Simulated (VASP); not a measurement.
# AlMoW3 (Cmmm) in VASP: single point with PBE

Aim: the single point of AlMoW3 with PBE.

All numbers are computed with VASP 6.6.1; they aren't measurements. Logs are shortened: lines on timing, memory, paths and dates and some standing lists are left out, and cuts for length are marked.

### Step 1. The cell of the first run

The typed cell holds 5 atoms: a = 3.199 Å, b = 3.199 Å, c = 9.948 Å, α = 90.00°, β = 90.00°, γ = 90.01°.

The cell was generated, and may not be a known phase.

### Step 2. Single point, PBE

File INCAR:

```
SYSTEM = AlMoW3
PREC = Accurate ; ENCUT = 500
EDIFF = 1E-6 ; ISMEAR = 0
SIGMA = 0.2 ; LREAL = .False.
LASPH = .True. ; NELM = 120
ALGO = Normal ; ISIF = 2
LWAVE = .False. ; LCHARG = .True.
GGA = PE ; LELF = .True.
LVHAR = .True. ; NBANDS = 38
GGA_COMPAT = .False.
```

File KPOINTS:

```
Automatic mesh
0
Gamma
  5 5 2
  0 0 0
```

File POSCAR:

```
AlMoW3
1.0
    2.2620540021     -2.2624713510      0.0000000000
    2.2620540021      2.2624713510      0.0000000000
    0.0000000000      0.0000000000      9.9479332642
Al Mo W
1 1 3
Direct
    0.0000000000      0.0000000000      0.0000000000
    0.5000000000      0.5000000000      0.0000000000
    0.5000000000      0.5000000000      0.7495948563
    0.5000000000      0.5000000000      0.2504051437
    0.5000000000      0.5000000000      0.5000000000
```

Potentials or basis: VASP PAW PBE potentials, release 64 (Al, Mo_sv, W_sv).

Run with:

```bash
cat potpaw_PBE.64/Al/POTCAR potpaw_PBE.64/Mo_sv/POTCAR potpaw_PBE.64/W_sv/POTCAR > POTCAR
mpirun -np 1 vasp_std > vasp.out
```

OUTCAR:

```text
SYSTEM = AlMoW3
   PREC = Accurate
   ENCUT = 500
   EDIFF = 1E-6
   ISMEAR = 0
   LREAL = .False.
   LASPH = .True.
   NELM = 120
   ISIF = 2
   GGA = PE

 ion  position               nearest neighbor table
   1  0.000  0.000  0.000-   2 2.26   2 2.26   2 2.26   2 2.26   4 3.36   3 3.36   3 3.36   4 3.36
                             4 3.37   4 3.37   3 3.37   3 3.37
   2  0.500  0.500  0.000-   1 2.26   1 2.26   1 2.26   1 2.26   4 2.49   3 2.49
   3  0.500  0.500  0.750-   5 2.48   2 2.49   1 3.36   1 3.36   1 3.37   1 3.37
   4  0.500  0.500  0.250-   5 2.48   2 2.49   1 3.36   1 3.36   1 3.37   1 3.37
   5  0.500  0.500  0.500-   3 2.48   4 2.48

  LATTYP: Found a base centered orthorhombic cell.
 ALAT       =     4.5241080042
 B/A-ratio  =     1.0001845000
 C/A-ratio  =     2.1988717455

  Lattice vectors:

 A1 = (   2.2620540021,  -2.2624713510,   0.0000000000)
 A2 = (   2.2620540021,   2.2624713510,   0.0000000000)
 A3 = (   0.0000000000,   0.0000000000,   9.9479332642)

Analysis of symmetry for initial positions (statically):
=====================================================================
 Subroutine PRICEL returns:
 Original cell was already a primitive cell.

 Routine SETGRP: Setting up the symmetry group for a
 base centered orthorhombic supercell.

 Subroutine GETGRP returns: Found  8 space group operations
 (whereof  8 operations were pure point group operations)
 out of a pool of  8 trial point group operations.

The static configuration has the point symmetry D_2h.

Analysis of symmetry for dynamics (positions and initial velocities):
=====================================================================
 Subroutine PRICEL returns:
 Original cell was already a primitive cell.

 Routine SETGRP: Setting up the symmetry group for a
 base centered orthorhombic supercell.

 Subroutine GETGRP returns: Found  8 space group operations
 (whereof  8 operations were pure point group operations)
 out of a pool of  8 trial point group operations.

The dynamic configuration has the point symmetry D_2h.

 Subroutine INISYM returns: Found  8 space group operations
 (whereof  8 operations are pure point group operations),
 and found     1 'primitive' translations

----------------------------------------------------------------------------------------

                                     Primitive cell

  volume of cell :     101.8237

  direct lattice vectors                    reciprocal lattice vectors
     2.262054002 -2.262471351  0.000000000     0.221038048 -0.220997274  0.000000000
     2.262054002  2.262471351  0.000000000     0.221038048  0.220997274  0.000000000
     0.000000000  0.000000000  9.947933264     0.000000000  0.000000000  0.100523392

  length of vectors
     3.199322572  3.199322572  9.947933264     0.312566174  0.312566174  0.100523392

  position of ions in fractional coordinates (direct lattice)
     0.000000000  0.000000000  0.000000000
     0.500000000  0.500000000  0.000000000
     0.500000000  0.500000000  0.749594856
     0.500000000  0.500000000  0.250405144
     0.500000000  0.500000000  0.500000000

  ion indices of the primitive-cell ions
   primitive index   ion index
                 1           1
                 2           2
                 3           3
                 4           4
                 5           5

----------------------------------------------------------------------------------------

 KPOINTS: Automatic mesh

Automatic generation of k-mesh.
 Grid dimensions read from file:
 generate k-points for:    5    5    2

 Generating k-lattice:

  Cartesian coordinates                     Fractional coordinates (reciprocal lattice)
     0.044207610 -0.044199455  0.000000000     0.200000000  0.000000000  0.000000000
     0.044207610  0.044199455  0.000000000     0.000000000  0.200000000  0.000000000
     0.000000000  0.000000000  0.050261696     0.000000000  0.000000000  0.500000000

  Length of vectors
     0.062513235  0.062513235  0.050261696

  Shift w.r.t. Gamma in fractional coordinates (k-lattice)
     0.000000000  0.000000000  0.000000000

 Subroutine IBZKPT returns following result:
 ===========================================

 Found     18 irreducible k-points:

 Following reciprocal coordinates:
            Coordinates               Weight
  0.000000  0.000000  0.000000      1.000000
  0.200000 -0.000000  0.000000      4.000000
  0.400000  0.000000  0.000000      4.000000
  0.200000  0.200000  0.000000      2.000000
  0.400000  0.200000  0.000000      4.000000
 -0.400000  0.200000  0.000000      4.000000
[... 10 lines left out ...]
  0.400000  0.400000  0.500000      2.000000
 -0.400000  0.400000  0.500000      2.000000
   k-points           NKPTS =     18   k-points in BZ     NKDIM =     18   number of bands    NBANDS=     38
   number of dos      NEDOS =    301   number of ions     NIONS =      5
   total plane-waves  NPLWV =  46080
   dimension x,y,z NGX =    24 NGY =   24 NGZ =   80
   dimension x,y,z NGXF=    48 NGYF=   48 NGZF=  160
   ions per type =               1   1   3
   NGX,Y,Z   is equivalent  to a cutoff of  12.47, 12.47, 13.37 a.u.
   NGXF,Y,Z  is equivalent  to a cutoff of  24.94, 24.94, 26.74 a.u.
 SYSTEM =  AlMoW3
   PREC   = accura    normal or accurate (medium, high low for compatibility)
   ISTART =      0    job   : 0-new  1-cont  2-samecut
   ICHARG =      2    charge: 1-file 2-atom 10-const
   ISPIN  =      1    spin polarized calculation?
   LNONCOLLINEAR =      F non collinear calculations
   LSORBIT =      F    spin-orbit coupling
   LASPH  =      T    aspherical Exc in radial PAW
   ENCUT  =  500.0 eV  36.75 Ry    6.06 a.u.   5.83  5.83 18.14*2*pi/ulx,y,z
   NELM   =    120;   NELMIN=  2; NELMDL= -5     # of ELM steps
   EDIFF  = 0.1E-05   stopping-criterion for ELM
   LREAL  =      F    real-space projection
   EDIFFG = 0.1E-04   stopping-criterion for IOM
   NSW    =      0    number of steps for IOM
   IBRION =     -1    ionic relax: 0-MD 1-quasi-New 2-CG
   NFREE  =      0    steps in history (QN), initial steepest desc. (CG)
   ISIF   =      2    stress and relaxation
   ISYM   =      2    0-nonsym 1-usesym 2-fastsym
   POTIM  = 0.5000    time-step for ionic-motion
   TEBEG  =    0.0;   TEEND  =   0.0 temperature during run
   PSTRESS=    0.0 pullay stress
   NELECT =      59.0000    total number of electrons
   NUPDOWN=      -1.0000    fix difference up-down
   EMIN   =  10.00;   EMAX   =-10.00  energy-range for DOS
   EFERMI =   0.00;   METHOD = LEGACY
   ISMEAR =     0;   SIGMA  =   0.20  broadening in eV -4-tet -1-fermi 0-gaus
   EFERMI_NEDOS =   21; number of points for ismear=-14 and -15
   IALGO  =     38    algorithm
   IMIX   =      4    mixing-type and parameters
     AMIX     =   0.40;   BMIX     =  1.00
     AMIX_MAG =   1.60;   BMIX_MAG =  1.00
  volume/ion in A,a.u.               =      20.36       137.43
  Fermi-wavevector in a.u.,A,eV,Ry     =   1.364822  2.579139 25.344086  1.862738
  Thomas-Fermi vector in A             =   2.491104
   LORBIT       =      0    0 simple, 1 ext, 2 COOP (PROOUT), +10 PAW based schemes
   GGA     = PE    functional components
   LHFCALC =     F    Hartree Fock is set to
   AEXX    =    0.0000 exact exchange contribution
   IVDW    =     0    specifies the selected vdW correction
   LEPSILON=     F    determine dielectric tensor
   LRPA    =     F    only Hartree local field effects (RPA)
 non-spin polarized calculation
 Gauss-broadening in eV      SIGMA  =   0.20
  energy-cutoff  :      500.00
  volume of cell :      101.82
 maximum number of plane-waves:      2600
   NGX = 11   NGY = 11   NGZ = 37

 number of electron      58.9999992 magnetization

 Free energy of the ion-electron system (eV)
  ---------------------------------------------------
  ext. energy  EPLUGINS =         0.00000000
  ---------------------------------------------------
  free energy    TOTEN  =       -42.54685950 eV

  energy without entropy =      -42.39041491  energy(sigma->0) =      -42.46863720

 E-fermi :   7.2856     XC(G=0): -11.4004

 val. band max:        7.2800789752   @ k =  -0.4000   0.4000   0.0000
 cond. band min:       7.3060912029   @ k =   0.2000   0.2000   0.5000
 fundamental gap:      0.0260122277
 Fermi energy:         7.2856228356

 k-point     1 :       0.0000    0.0000    0.0000
  band No.  band energies     occupation
      1     -66.9400      2.00000
      2     -66.8592      2.00000
      3     -66.8063      2.00000
      4     -52.5948      2.00000
      5     -31.7659      2.00000
      6     -31.0651      2.00000
[... 30 lines left out ...]
     37       9.4846      0.00000
     38       9.8515      0.00000

 k-point     2 :       0.2000   -0.0000    0.0000
  band No.  band energies     occupation
      1     -66.9375      2.00000
      2     -66.8569      2.00000
      3     -66.8039      2.00000
      4     -52.5873      2.00000
      5     -31.7584      2.00000
      6     -31.1062      2.00000
[... 30 lines left out ...]
     37       8.9877      0.00000
     38       9.3625      0.00000

 k-point     3 :       0.4000    0.0000    0.0000
  band No.  band energies     occupation
      1     -66.9336      2.00000
      2     -66.8530      2.00000
      3     -66.8002      2.00000
      4     -52.5751      2.00000
      5     -31.7462      2.00000
      6     -31.2093      2.00000
[... 30 lines left out ...]
     37       9.8102      0.00000
     38      10.3882      0.00000

 k-point     4 :       0.2000    0.2000    0.0000
  band No.  band energies     occupation
      1     -66.9351      2.00000
      2     -66.8545      2.00000
      3     -66.8016      2.00000
      4     -52.5803      2.00000
      5     -31.7510      2.00000
      6     -31.1019      2.00000
[... 30 lines left out ...]
     37       8.7970      0.00000
     38      10.5365      0.00000
[... 457 lines left out ...]
      4     -52.5803      2.00000
      5     -31.7083      2.00000
      6     -31.1540      2.00000
[... 30 lines left out ...]
     37       9.7709      0.00000
     38       9.7887      0.00000

 k-point    17 :       0.4000    0.4000    0.5000
  band No.  band energies     occupation
      1     -66.9272      2.00000
      2     -66.8468      2.00000
      3     -66.7941      2.00000
      4     -52.5593      2.00000
      5     -31.6852      2.00000
      6     -31.1925      2.00000
[... 30 lines left out ...]
     37      10.6615      0.00000
     38      10.8864      0.00000

 k-point    18 :      -0.4000    0.4000    0.5000
  band No.  band energies     occupation
      1     -66.9272      2.00000
      2     -66.8468      2.00000
      3     -66.7941      2.00000
      4     -52.5593      2.00000
      5     -31.6852      2.00000
      6     -31.1924      2.00000
[... 30 lines left out ...]
     37      10.6609      0.00000
     38      10.8858      0.00000

------------------------ aborting loop because EDIFF is reached ----------------------------------------

  FORCE on cell =-STRESS in cart. coord.  units (eV):
  Direction    XX          YY          ZZ          XY          YZ          ZX
  --------------------------------------------------------------------------------------
  -------------------------------------------------------------------------------------
  Total        0.1035460      0.0793605      0.7605374      0.0000000      0.0000000      0.0000000
  in kB        1.6292778      1.2487230     11.9669160      0.0000000      0.0000000      0.0000000
  external PRESSURE =       4.9483056 kB  Pullay stress =       0.0000000 kB

 VOLUME and BASIS-vectors are now :
 -----------------------------------------------------------------------------
  energy-cutoff  :      500.00
  volume of cell :      101.82
      direct lattice vectors                 reciprocal lattice vectors
     2.262054002 -2.262471351  0.000000000     0.221038048 -0.220997274  0.000000000
     2.262054002  2.262471351  0.000000000     0.221038048  0.220997274  0.000000000
     0.000000000  0.000000000  9.947933264     0.000000000  0.000000000  0.100523392

 POSITION                                       TOTAL-FORCE (eV/Angst)
 -----------------------------------------------------------------------------------
      0.00000      0.00000      0.00000        -0.000000     -0.000000      0.000000
      2.26205      0.00000      0.00000        -0.000000      0.000000      0.000000
      2.26205      0.00000      7.45692         0.000000     -0.000000      0.040602
      2.26205      0.00000      2.49101        -0.000000     -0.000000     -0.040602
      2.26205      0.00000      4.97397        -0.000000      0.000000      0.000000
 -----------------------------------------------------------------------------------
    total drift:                               -0.000000     -0.000000     -0.000000

  FREE ENERGIE OF THE ION-ELECTRON SYSTEM (eV)
  ---------------------------------------------------
  free  energy   TOTEN  =       -42.5468594971 eV

  energy  without entropy=      -42.3904149051  energy(sigma->0) =      -42.46863720
```

Run time: 60 s. Hardware: 1 thread of Intel Xeon 8481C, shared host; peak memory 0.23 GiB.

What came out:

- Free energy: -42.5469 eV
- Pressure: 0.5 GPa
- Largest force: 0.041 eV/Å
- Band gap on the k mesh: zero (an odd number of electrons rules out a gap without spin polarisation)

Forces in eV/Å, atoms in the order of the input:
```
Al   0.000  0.000  0.000
Mo   0.000  0.000  0.000
W    0.000  0.000  0.041
W    0.000  0.000 -0.041
W    0.000  0.000  0.000
```

Caveat: the k points lie up to 0.39 Å⁻¹ apart, too coarse for converged energies and pressures of a metal; spin-orbit coupling is left out, which moves the levels of the heavy elements.

The gap in the log of VASP goes by the Fermi energy; the results here count the filled bands.